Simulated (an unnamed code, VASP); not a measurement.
**CaS: VASP beside the unnamed code**

File INCAR:

```
SYSTEM = CaS
  ALGO = Normal
  EDIFF = 1E-6
  ENCUT = 500
  GGA_COMPAT = .False.
  ISIF = 2
  ISMEAR = 0
  LASPH = .True.
  LCHARG = .False.
  LREAL = .False.
  LWAVE = .False.
  NBANDS = 15
  NELM = 120
  PREC = Accurate
  SIGMA = 0.02
```

The input KPOINTS:

```
k-points
0
Gamma
  8 8 8
  0 0 0
```

Contents of POSCAR:

```
CaS
1.0
    0.0000000000      2.7817771869      2.7817771869
    2.7817771869      0.0000000000      2.7817771869
    2.7817771869      2.7817771869      0.0000000000
Ca S
1 1
Direct
    0.0000000000      0.0000000000      0.0000000000
    0.5000000000      0.5000000000      0.5000000000
```

Input for the unnamed code:

```yaml
crystal:
  lattice:
    - [0.0, 2.7817771869, 2.7817771869]
    - [2.7817771869, 0.0, 2.7817771869]
    - [2.7817771869, 2.7817771869, 0.0]
  atoms:
    - { symbol: Ca, position: [0.0, 0.0, 0.0] }
    - { symbol: S, position: [0.5, 0.5, 0.5] }
basis:
  ecutwfc: 420
kpoints:
  mp_grid: { grid: [8, 8, 8] }
  band_path:
    path:
      - [[0.0, 0.0, 0.0], [0.5, 0.0, 0.5], [0.625, 0.25, 0.625]]
      - [[0.375, 0.375, 0.75], [0.0, 0.0, 0.0], [0.5, 0.5, 0.5], [0.5, 0.25, 0.75], [0.5, 0.0, 0.5]]
    npoints: 10
hamiltonian:
  xc: lda
  pseudopotentials: { kind: paw, paw: { folder: soft_1 } }
scf:
  occupations: { method: gaussian, width: 0.02 }
  n_extra_bands: 7
output:
  forces: true
  stress: true
  eigenvalues: true
```

Alike in both runs: task single point; functional LDA; k mesh 8 × 8 × 8; occupations gaussian, width 0.02 eV; no spin polarisation.

```csv
,VASP,unnamed code
version,VASP 6.6.1,unnamed code
potentials or method,"VASP PAW LDA potentials, release 64 (Ca_sv, S), cutoff 500 eV","scalar-relativistic, plane waves, PAW"
valence electrons in the cell,16,16
```

VASP gave:

```
gap on the k mesh at the Fermi level (eV) : 1.96
least direct gap on the mesh (eV)         : 2.83
pressure (GPa)                            : 0.3
```

Question: Which values does the unnamed code return?

Answer: gap on the k mesh at the Fermi level (eV): 1.97; least direct gap on the mesh (eV): 2.84; pressure (GPa): 0.0.

LDA's correlation is that of Perdew and Zunger in VASP and of Perdew and Wang (1992) in the unnamed code.

Cost of the runs:

|  | VASP | unnamed code |
| --- | --- | --- |
| wall time | not given | 0.87 s |
| run on | 1 core | 2 threads |
| processor | Intel Xeon 8259CL | AMD EPYC 7R13 (Zen 3) |
| launch command | `mpirun -np 1 vasp_std > vasp.out` | `dft run input.yaml --threads 2 --pin off --max-ram 22528MiB --backend cpu --events-out ev --progress --plain --runs-dir out` |

Each time is that of a single run on a host shared with other jobs, which can slow it. A run may also have computed things that aren't shown. The unnamed code was a development build. These times show the scale of the cost.
